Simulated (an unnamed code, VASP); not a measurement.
## Two plane-wave programs on Ge

```
CELL_PARAMETERS angstrom
0.00000 2.72399 5.70293
2.49313 0.00000 5.70293
2.49313 2.72399 0.00000
ATOMIC_POSITIONS crystal
Ge 0.77901 0.77901 0.22099
Ge 0.22099 0.22099 0.77901
Ge 0.27348 0.72652 0.27348
Ge 0.72652 0.27348 0.72652
```

Alike in both runs: task single point; functional PBE; k mesh 14 × 14 × 14; occupations gaussian, width 0.15 eV; no spin polarisation.

```csv
,VASP,unnamed code
version,VASP 6.6.1,unnamed code
potentials or method,"VASP PAW PBE potentials, release 64 (Ge_d)","scalar-relativistic, plane waves, PAW"
plane-wave cutoff (eV),520,420
valence electrons in the cell,56,56
```

|  | VASP | unnamed code | unnamed code less VASP |
| --- | --- | --- | --- |
| gap on the k mesh at the Fermi level (eV) | none | none | - |
| pressure (GPa) | 3.2 | 3.1 | -0.02 |
| traceless stress, the component that is largest in VASP (GPa) | -8.75 | -8.74 | +0.012 |
| rms of the force components (eV/Å) | 0.272 | 0.273 | +0.0007 |

Atom by atom the forces differ by 0.001 eV/Å (rms over components). A gap of «none» marks a metal or a gap that the smearing closes.

Cost of the runs:

- unnamed code: 73 s of wall time on 1 thread of an Intel Xeon Platinum 8259CL (Skylake/Cascade Lake), started by `dft run input.yaml --threads 1 --pin off --max-ram 2560MiB --backend cpu --events-out ev --progress --plain --runs-dir out`.

Each run was timed once on a host shared with other jobs, which can slow it. A time includes anything else that the run computed. The unnamed code was a development build. These times show the scale of the cost.
